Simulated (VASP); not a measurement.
**WF2: single point with PBE**

The system is WF2.

```
W F
1.0
     5.89266    0.00000    0.00000
     0.00000    5.89266    0.00000
     0.00000    0.00000    2.45320
W F
2 4
Direct
  0.00000 0.00000 0.00000
  0.50000 0.50000 0.50000
  0.24578 0.24578 0.00000
  0.75422 0.75422 0.00000
  0.74578 0.25422 0.50000
  0.25422 0.74578 0.50000
```

```json
{
 "Program": "VASP 6.6.1",
 "Task": "single point",
 "Functional": "PBE",
 "Potentials or basis": "VASP PAW PBE potentials, release 64 (W_sv, F)",
 "Cutoff": "520 eV",
 "k mesh": "4 × 4 × 6",
 "Occupations": "gaussian, width 0.1 eV",
 "Spin": "collinear spin",
 "Starting moments": "[0.92, 0.92, 0.0, 0.0, 0.0, 0.0] μB",
 "Dipole correction": "no",
 "Further INCAR settings": "ALGO = Normal; EDIFF = 1e-06; NBANDS = 41"
}
```

* Pressure: 1.1 GPa
* Largest force: 0.104 eV/Å
* Net moment: 0.48 μB per cell
* Site moments: W +0.19; F +0.01 μB
* Valence electrons inside the program's atomic spheres: W 11.94; F 6.08

Forces in eV/Å, atoms in the order of the input:
```
W    0.000  0.000  0.000
W    0.000  0.000  0.000
F    0.074  0.074  0.000
F   -0.074 -0.074  0.000
F    0.074 -0.074  0.000
F   -0.074  0.074  0.000
```

Stress tensor (GPa, compression positive):
```
1.15 0.00 0.00
0.00 1.15 0.00
0.00 0.00 1.05
```

Levels at points of the mesh, in eV from the Fermi level:
Spin up:
| k point | band 24 | band 25 | band 26 | band 27 | band 28 | band 29 | band 30 | band 31 | band 32 | band 33 |
| --- | --- | --- | --- | --- | --- | --- | --- | --- | --- | --- |
| (0.00, 0.00, 0.00) | -5.33 | -5.20 | -5.07 | -1.63 | -0.41 | 0.03 | 0.22 | 2.79 | 2.79 | 3.39 |
| (0.50, 0.00, 0.00) | -5.28 | -5.20 | -5.20 | -0.68 | -0.68 | 0.67 | 0.67 | 2.81 | 2.81 | 2.99 |
| (0.50, 0.50, 0.00) | -5.34 | -5.13 | -5.13 | -0.58 | -0.58 | 0.08 | 0.08 | 2.80 | 2.80 | 3.38 |
| (0.00, 0.00, 0.50) | -6.22 | -2.60 | -2.60 | -1.67 | -1.67 | 0.29 | 0.29 | 1.09 | 1.09 | 4.45 |
| (0.50, 0.00, 0.50) | -6.17 | -2.91 | -2.91 | -2.20 | -2.20 | 0.30 | 0.30 | 1.46 | 1.46 | 5.18 |
| (0.50, 0.50, 0.50) | -6.14 | -2.68 | -2.68 | -1.70 | -1.70 | 0.24 | 0.24 | 1.17 | 1.17 | 4.39 |
Spin down:
```csv
k point,band 26,band 27,band 28,band 29,band 30,band 31
"(0.00, 0.00, 0.00)",-5.06,-1.28,-0.24,0.14,0.53,2.90
"(0.50, 0.00, 0.00)",-5.19,-0.36,-0.36,0.81,0.81,2.90
"(0.50, 0.50, 0.00)",-5.13,-0.27,-0.27,0.23,0.23,2.91
"(0.00, 0.00, 0.50)",-2.53,-1.60,-1.60,0.65,0.65,1.24
"(0.50, 0.00, 0.50)",-2.82,-2.11,-2.11,0.65,0.65,1.61
"(0.50, 0.50, 0.50)",-2.61,-1.63,-1.63,0.60,0.60,1.33
```

Run time: 3.7 min on 1 thread of Intel Xeon 8481C, on a shared host, peak memory 0.3 GiB.

Caveat: the k points lie up to 0.43 Å⁻¹ apart; a moment this small can come from the mesh or the smearing; spin-orbit coupling is left out, which moves the levels of the heavy elements.
